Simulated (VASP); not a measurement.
Ta3Ru2, 10 atoms in the cell. It takes space group P4mm (No. 99, tetragonal). Conventional cell: a = 3.189 Å, b = 3.189 Å, c = 17.636 Å, α = 90.00°, β = 90.00°, γ = 90.00°. Within 3.7 Å of Ta (site symmetry 4mm) lie 4 Ru at 2.78 Å and 9 Ta at 2.79 to 3.19 Å. Ta (site symmetry 4mm) has 4 Ru at 2.78 Å and 5 Ta at 3.13 to 3.19 Å within 3.7 Å. Within 3.6 Å of Ta (site symmetry 4mm) lie 8 Ru at 2.71 to 2.72 Å and 6 Ta at 3.05 to 3.19 Å. Ta (site symmetry 4mm) has 8 Ru at 2.72 Å and 6 Ta at 3.05 to 3.19 Å within 3.6 Å. Ta (site symmetry 4mm) has 8 Ru at 2.71 to 2.72 Å and 6 Ta at 3.05 to 3.19 Å within 3.6 Å. Ta (site symmetry 4mm) has 8 Ta at 2.79 to 3.19 Å and 1 Ru at 3.26 Å within 3.7 Å. Within 3.6 Å of Ru (site symmetry 4mm) lie 8 Ta at 2.71 to 2.78 Å and 5 Ru at 3.03 to 3.19 Å. Within 3.6 Å of Ru (site symmetry 4mm) lie 8 Ta at 2.72 Å and 6 Ru at 3.03 to 3.19 Å.  This cell differs from its parent crystal: the distance across one plane changed.

- Program: VASP 6.6.1
- Task: single point
- Functional: PBEsol
- Potentials or basis: VASP PAW PBE potentials, release 64 (Ta_pv, Ru_pv)
- Cutoff: 500 eV
- k mesh: 12 × 12 × 3
- Occupations: gaussian, width 0.15 eV
- Spin: no spin polarisation
- Dipole correction: no
- Further INCAR settings: ALGO = Normal; EDIFF = 1e-06; NBANDS = 72

Potentials or basis: VASP PAW PBE potentials, release 64 (Ta_pv, Ru_pv).

Command:

```bash
$ cat potpaw_PBE.64/Ta_pv/POTCAR potpaw_PBE.64/Ru_pv/POTCAR > POTCAR
$ mpirun -np 1 vasp_std > vasp.out
```

Hardware: 1 thread of Oxide Virtual Turin-like Processor (shared host).

Problem. How long does it take, and how much memory?

Solution. Run time: 25 min on 1 thread of Oxide Virtual Turin-like Processor, with other jobs on the host, peak memory 0.57 GiB. Counts: scf iterations 25, k points 56.
